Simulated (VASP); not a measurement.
# Be2ZnTe2O (I4/mmm) in VASP: relaxation of cell and atoms with PBE

Aim: the relaxation of cell and atoms of Be2ZnTe2O with PBE.

Everything below comes from runs of VASP 6.6.1. Logs are shortened: lines on timing, memory, paths and dates and some standing lists are left out, and cuts for length are marked.

## Step 1: The cell of the first run

The structure is tetragonal, space group I4/mmm (No. 139). The conventional cell has a = 4.938 Å, b = 4.938 Å, c = 10.583 Å, α = 90.00°, β = 90.00°, γ = 90.00°. Within 3.3 Å of Be (site symmetry -4m2) lie 4 Te at 2.54 Å. Zn (site symmetry 4/mmm) has 10 Te at 3.23 to 4.05 Å and 4 O at 3.49 Å and 8 Be at 3.62 Å within 4.3 Å. Te (site symmetry 4mm) has 1 O at 2.06 Å and 4 Be at 2.54 Å within 2.7 Å. Within 2.7 Å of O (site symmetry 4/mmm) lie 2 Te at 2.06 Å.

The cell was generated, and may not be a known phase.

## Step 2: Relaxation of cell and atoms, PBE

File INCAR:

```
SYSTEM = Be2ZnTe2O
PREC = Accurate
ENCUT = 600
EDIFF = 1E-6
ISMEAR = 0
SIGMA = 0.1
LREAL = .False.
LASPH = .True.
NELM = 100
ALGO = Normal
ISIF = 3
LWAVE = .False.
LCHARG = .False.
GGA = PE
IBRION = 2
NSW = 100
EDIFFG = -0.01
```

File KPOINTS:

```
Automatic mesh
0
Gamma
  10 10 10
  0 0 0
```

File POSCAR:

```
Be2ZnTe2O
1.0
   -2.4688814563      2.4688814563      5.2913199968
    2.4688814563     -2.4688814563      5.2913199968
    2.4688814563      2.4688814563     -5.2913199968
Be Zn Te O
2 1 2 1
Direct
    0.7500000000      0.2500000000      0.5000000000
    0.2500000000      0.7500000000      0.5000000000
    0.5000000000      0.5000000000      0.0000000000
    0.1946813459      0.1946813459      0.0000000000
    0.8053186541      0.8053186541      0.0000000000
    0.0000000000      0.0000000000      0.0000000000
```

Potentials or basis: VASP PAW PBE potentials, release 64 (Be, Zn, Te, O).

Command:

```sh
> cat potpaw_PBE.64/Be/POTCAR potpaw_PBE.64/Zn/POTCAR potpaw_PBE.64/Te/POTCAR potpaw_PBE.64/O/POTCAR > POTCAR
> mpirun -np 1 vasp_std > vasp.out
```

OUTCAR:

```text
SYSTEM = Be2ZnTe2O
   PREC = Accurate
   ENCUT = 600
   EDIFF = 1E-6
   ISMEAR = 0
   LREAL = .False.
   LASPH = .True.
   NELM = 100
   ISIF = 3
   GGA = PE
   IBRION = 2
   NSW = 100
   EDIFFG = -0.01

 ion  position               nearest neighbor table
   1  0.750  0.250  0.500-   5 2.54   4 2.54   5 2.54   4 2.54
   2  0.250  0.750  0.500-   5 2.54   4 2.54   5 2.54   4 2.54
   3  0.500  0.500  0.000-   4 3.23   5 3.23
   4  0.195  0.195  0.000-   6 2.06   2 2.54   1 2.54   1 2.54   2 2.54   3 3.23   5 3.68   5 3.68
                             5 3.68   5 3.68
   5  0.805  0.805  0.000-   6 2.06   2 2.54   1 2.54   1 2.54   2 2.54   3 3.23   4 3.68   4 3.68
                             4 3.68   4 3.68
   6  0.000  0.000  0.000-   4 2.06   5 2.06

  LATTYP: Found a body centered tetragonal cell.
 ALAT       =     4.9377629126
 C/A-ratio  =     2.1432053707

  Lattice vectors:

 A1 = (  -2.4688814563,   2.4688814563,   5.2913199968)
 A2 = (   2.4688814563,  -2.4688814563,   5.2913199968)
 A3 = (   2.4688814563,   2.4688814563,  -5.2913199968)

Analysis of symmetry for initial positions (statically):
=====================================================================
 Subroutine PRICEL returns:
 Original cell was already a primitive cell.

 Routine SETGRP: Setting up the symmetry group for a
 body centered tetragonal supercell.

 Subroutine GETGRP returns: Found 16 space group operations
 (whereof 16 operations were pure point group operations)
 out of a pool of 16 trial point group operations.

The static configuration has the point symmetry D_4h.

Analysis of symmetry for dynamics (positions and initial velocities):
=====================================================================
 Subroutine PRICEL returns:
 Original cell was already a primitive cell.

 Routine SETGRP: Setting up the symmetry group for a
 body centered tetragonal supercell.

 Subroutine GETGRP returns: Found 16 space group operations
 (whereof 16 operations were pure point group operations)
 out of a pool of 16 trial point group operations.

The dynamic configuration has the point symmetry D_4h.

 Subroutine INISYM returns: Found 16 space group operations
 (whereof 16 operations are pure point group operations),
 and found     1 'primitive' translations

----------------------------------------------------------------------------------------

                                     Primitive cell

  volume of cell :     129.0103

  direct lattice vectors                    reciprocal lattice vectors
    -2.468881456  2.468881456  5.291319997     0.000000000  0.202520862  0.094494380
     2.468881456 -2.468881456  5.291319997     0.202520862  0.000000000  0.094494380
     2.468881456  2.468881456 -5.291319997     0.202520862  0.202520862  0.000000000

  length of vectors
     6.339465167  6.339465167  6.339465167     0.223481290  0.223481290  0.286407749

  position of ions in fractional coordinates (direct lattice)
     0.750000000  0.250000000  0.500000000
     0.250000000  0.750000000  0.500000000
     0.500000000  0.500000000  0.000000000
     0.194681346  0.194681346  0.000000000
     0.805318654  0.805318654  0.000000000
     0.000000000  0.000000000  0.000000000

  ion indices of the primitive-cell ions
   primitive index   ion index
                 1           1
                 2           2
                 3           3
                 4           4
                 5           5
                 6           6

----------------------------------------------------------------------------------------

 KPOINTS: Automatic mesh

Automatic generation of k-mesh.
 Grid dimensions read from file:
 generate k-points for:   10   10   10

 Generating k-lattice:

  Cartesian coordinates                     Fractional coordinates (reciprocal lattice)
     0.000000000  0.020252086  0.009449438     0.100000000  0.000000000  0.000000000
     0.020252086  0.000000000  0.009449438     0.000000000  0.100000000  0.000000000
     0.020252086  0.020252086  0.000000000     0.000000000  0.000000000  0.100000000

  Length of vectors
     0.022348129  0.022348129  0.028640775

  Shift w.r.t. Gamma in fractional coordinates (k-lattice)
     0.000000000  0.000000000  0.000000000

 Subroutine IBZKPT returns following result:
 ===========================================

 Found    102 irreducible k-points:

 Following reciprocal coordinates:
            Coordinates               Weight
  0.000000  0.000000  0.000000      1.000000
  0.100000 -0.000000  0.000000      8.000000
  0.200000 -0.000000  0.000000      8.000000
  0.300000  0.000000  0.000000      8.000000
  0.400000  0.000000 -0.000000      8.000000
  0.500000  0.000000 -0.000000      4.000000
[... 16 lines left out ...]
  0.300000  0.300000 -0.000000      8.000000
  0.400000  0.300000 -0.000000     16.000000
 [... further k-points ...]
   k-points           NKPTS =    102   k-points in BZ     NKDIM =    102   number of bands    NBANDS=     21
   number of dos      NEDOS =    301   number of ions     NIONS =      6
   total plane-waves  NPLWV = 157464
   dimension x,y,z NGX =    54 NGY =   54 NGZ =   54
   dimension x,y,z NGXF=   108 NGYF=  108 NGZF=  108
   ions per type =               2   1   2   1
   NGX,Y,Z   is equivalent  to a cutoff of  14.16, 14.16, 14.16 a.u.
   NGXF,Y,Z  is equivalent  to a cutoff of  28.32, 28.32, 28.32 a.u.
 SYSTEM =  Be2ZnTe2O
   PREC   = accura    normal or accurate (medium, high low for compatibility)
   ISTART =      0    job   : 0-new  1-cont  2-samecut
   ICHARG =      2    charge: 1-file 2-atom 10-const
   ISPIN  =      1    spin polarized calculation?
   LNONCOLLINEAR =      F non collinear calculations
   LSORBIT =      F    spin-orbit coupling
   LASPH  =      T    aspherical Exc in radial PAW
   ENCUT  =  600.0 eV  44.10 Ry    6.64 a.u.  12.66 12.66 12.66*2*pi/ulx,y,z
   NELM   =    100;   NELMIN=  2; NELMDL= -5     # of ELM steps
   EDIFF  = 0.1E-05   stopping-criterion for ELM
   LREAL  =      F    real-space projection
   EDIFFG = -.1E-01   stopping-criterion for IOM
   NSW    =    100    number of steps for IOM
   IBRION =      2    ionic relax: 0-MD 1-quasi-New 2-CG
   NFREE  =      1    steps in history (QN), initial steepest desc. (CG)
   ISIF   =      3    stress and relaxation
   ISYM   =      2    0-nonsym 1-usesym 2-fastsym
   POTIM  = 0.5000    time-step for ionic-motion
   TEBEG  =    0.0;   TEEND  =   0.0 temperature during run
   PSTRESS=    0.0 pullay stress
   NELECT =      34.0000    total number of electrons
   NUPDOWN=      -1.0000    fix difference up-down
   EMIN   =  10.00;   EMAX   =-10.00  energy-range for DOS
   EFERMI =   0.00;   METHOD = LEGACY
   ISMEAR =     0;   SIGMA  =   0.10  broadening in eV -4-tet -1-fermi 0-gaus
   EFERMI_NEDOS =   21; number of points for ismear=-14 and -15
   IALGO  =     38    algorithm
   IMIX   =      4    mixing-type and parameters
     AMIX     =   0.40;   BMIX     =  1.00
     AMIX_MAG =   1.60;   BMIX_MAG =  1.00
  volume/ion in A,a.u.               =      21.50       145.10
  Fermi-wavevector in a.u.,A,eV,Ry     =   1.049606  1.983468 14.989168  1.101673
  Thomas-Fermi vector in A             =   2.184575
   LORBIT       =      0    0 simple, 1 ext, 2 COOP (PROOUT), +10 PAW based schemes
   GGA     = PE    functional components
   LHFCALC =     F    Hartree Fock is set to
   AEXX    =    0.0000 exact exchange contribution
   IVDW    =     0    specifies the selected vdW correction
   LEPSILON=     F    determine dielectric tensor
   LRPA    =     F    only Hartree local field effects (RPA)
 conjugate gradient relaxation of ions
 non-spin polarized calculation
 Gauss-broadening in eV      SIGMA  =   0.10
  energy-cutoff  :      600.00
  volume of cell :      129.01
 maximum number of plane-waves:      4336
 NGX is ok and might be reduce to    54

--------------------------------------- Ionic step        1  -------------------------------------------

 number of electron      34.0000001 magnetization

 Free energy of the ion-electron system (eV)
  ---------------------------------------------------
  ext. energy  EPLUGINS =         0.00000000
  ---------------------------------------------------
  free energy    TOTEN  =       -17.94095928 eV

  energy without entropy =      -17.93259290  energy(sigma->0) =      -17.93677609

------------------------ aborting loop because EDIFF is reached ----------------------------------------

  FORCE on cell =-STRESS in cart. coord.  units (eV):
  Direction    XX          YY          ZZ          XY          YZ          ZX
  --------------------------------------------------------------------------------------
  -------------------------------------------------------------------------------------
  Total       -0.0262878     -0.0262878     -0.4000431      0.0000000      0.0000000      0.0000000
  in kB       -0.3264678     -0.3264678     -4.9681293      0.0000000      0.0000000      0.0000000
  external PRESSURE =      -1.8736883 kB  Pullay stress =       0.0000000 kB
[... 101 lines left out ...]
  FREE ENERGIE OF THE ION-ELECTRON SYSTEM (eV)
  ---------------------------------------------------
  free  energy   TOTEN  =       -17.9415861899 eV

  energy  without entropy=      -17.9334329697  energy(sigma->0) =      -17.93750958

[... ionic steps 4 to 9 ...]

--------------------------------------- Ionic step       10  -------------------------------------------

 number of electron      34.0000000 magnetization

------------------------ aborting loop because EDIFF is reached ----------------------------------------
[... 75 lines left out ...]
--------------------------------------- Ionic step       12  -------------------------------------------

 number of electron      33.9999999 magnetization

 Free energy of the ion-electron system (eV)
  ---------------------------------------------------
  ext. energy  EPLUGINS =         0.00000000
  ---------------------------------------------------
  free energy    TOTEN  =       -17.94288259 eV

  energy without entropy =      -17.93482835  energy(sigma->0) =      -17.93885547

 E-fermi :   4.1236     XC(G=0):  -8.9814

 val. band max:        4.1128330226   @ k =   0.5000   0.5000  -0.0000
 cond. band min:       4.1407412767   @ k =  -0.3000   0.3000   0.2000
 fundamental gap:      0.0279082542
 Fermi energy:         4.1236112212

 k-point     1 :       0.0000    0.0000    0.0000
  band No.  band energies     occupation
      1     -14.2099      2.00000
      2      -8.1219      2.00000
      3      -7.4385      2.00000
      4      -2.5067      2.00000
      5      -2.5067      2.00000
      6      -2.4755      2.00000
[... 565 lines left out ...]
     20       6.0056      0.00000
     21       7.0918      0.00000

 [... further k-points ...]

------------------------ aborting loop because EDIFF is reached ----------------------------------------

  FORCE on cell =-STRESS in cart. coord.  units (eV):
  Direction    XX          YY          ZZ          XY          YZ          ZX
  --------------------------------------------------------------------------------------
  -------------------------------------------------------------------------------------
  Total        0.0199775      0.0199775     -0.0492647      0.0000000     -0.0000000      0.0000000
  in kB        0.2494150      0.2494150     -0.6150591      0.0000000     -0.0000000      0.0000000
  external PRESSURE =      -0.0387430 kB  Pullay stress =       0.0000000 kB
[... 21 lines left out ...]
  FREE ENERGIE OF THE ION-ELECTRON SYSTEM (eV)
  ---------------------------------------------------
  free  energy   TOTEN  =       -17.9428825900 eV

  energy  without entropy=      -17.9348283497  energy(sigma->0) =      -17.93885547

 reached required accuracy - stopping structural energy minimisation
```

Wall time 72 min (1 thread of Intel Xeon Platinum 8259CL at 2.50GHz (Skylake/Cascade Lake), shared host); peak memory 0.71 GiB.

What came out:

| Property | Result |
| --- | --- |
| Free energy | -17.9429 eV |
| Relaxed volume | 21.39 Å³/atom |
| Relaxed cell | a = 6.290 Å, b = 6.290 Å, c = 6.290 Å, α = 133.59°, β = 133.59°, γ = 67.73° |
| Space group after relaxing (to 0.1 Å) | I4/mmm (No. 139) |
| Energy gained by relaxing | 0.3 meV/atom |
| Ionic steps | 12 |
| Pressure after relaxing | 0.0 GPa |
| Largest force after relaxing | 0.010 eV/Å |
| Band gap on the k mesh | zero (bands 17 and 18 overlap by 2.08 eV) |

Forces in eV/Å, atoms in the order of the input:
```
Be   0.000  0.000  0.000
Be   0.000  0.000  0.000
Zn   0.000  0.000  0.000
Te   0.000  0.000 -0.010
Te   0.000  0.000  0.010
O    0.000  0.000  0.000
```

Stress tensor (GPa, compression positive):
```
 0.02  0.00  0.00
 0.00  0.02  0.00
 0.00  0.00 -0.06
```

The path:
| step | energy change (eV) | largest force (eV/Å) | pressure (GPa) | volume (Å³) |
| --- | --- | --- | --- | --- |
| 1 | 0.0000 | 0.0296 | -0.19 | 129.01 |
| 2 | -0.0006 | 0.0491 | 0.02 | 128.54 |
| 3 | -0.0006 | 0.0404 | -0.01 | 128.59 |
| 4 | -0.0008 | 0.0350 | 0.03 | 128.51 |
| 5 | -0.0011 | 0.0161 | 0.10 | 128.25 |
| 6 | -0.0010 | 0.0193 | 0.25 | 127.73 |
| 7 | -0.0011 | 0.0008 | 0.16 | 128.03 |
| 8 | -0.0012 | 0.0001 | 0.14 | 128.05 |
| 9 | -0.0015 | 0.0023 | 0.12 | 128.10 |
| 10 | -0.0018 | 0.0066 | 0.05 | 128.21 |
| 11 | -0.0019 | 0.0100 | -0.08 | 128.42 |
| 12 | -0.0019 | 0.0099 | 0.00 | 128.33 |

Final structure:
```
Be Zn Te O
1.0
    -2.47849    2.47849    5.22270
     2.47849   -2.47849    5.22270
     2.47849    2.47849   -5.22270
Be Zn Te O
2 1 2 1
Direct
  0.75000 0.25000 0.50000
  0.25000 0.75000 0.50000
  0.50000 0.50000 0.00000
  0.19713 0.19713 0.00000
  0.80287 0.80287 0.00000
  0.00000 0.00000 0.00000
```

Levels at points of the mesh, in eV from the Fermi level:
| k point | band 15 | band 16 | band 17 | band 18 | band 19 | band 20 |
| --- | --- | --- | --- | --- | --- | --- |
| (0.00, 0.00, 0.00) | -1.27 | -0.99 | -0.86 | -0.86 | 0.49 | 1.93 |
| (0.50, 0.00, 0.00) | -1.92 | -1.78 | -1.37 | 1.42 | 1.63 | 2.80 |
| (0.50, 0.50, 0.00) | -1.40 | -0.01 | 1.02 | 1.19 | 1.74 | 3.05 |
| (0.50, 0.50, 0.50) | -1.94 | -1.94 | -1.42 | 1.40 | 2.19 | 2.66 |

Caveat: spin-orbit coupling is left out, which moves the levels of the heavy elements.

The gap in the log of VASP goes by the Fermi energy; the results here count the filled bands.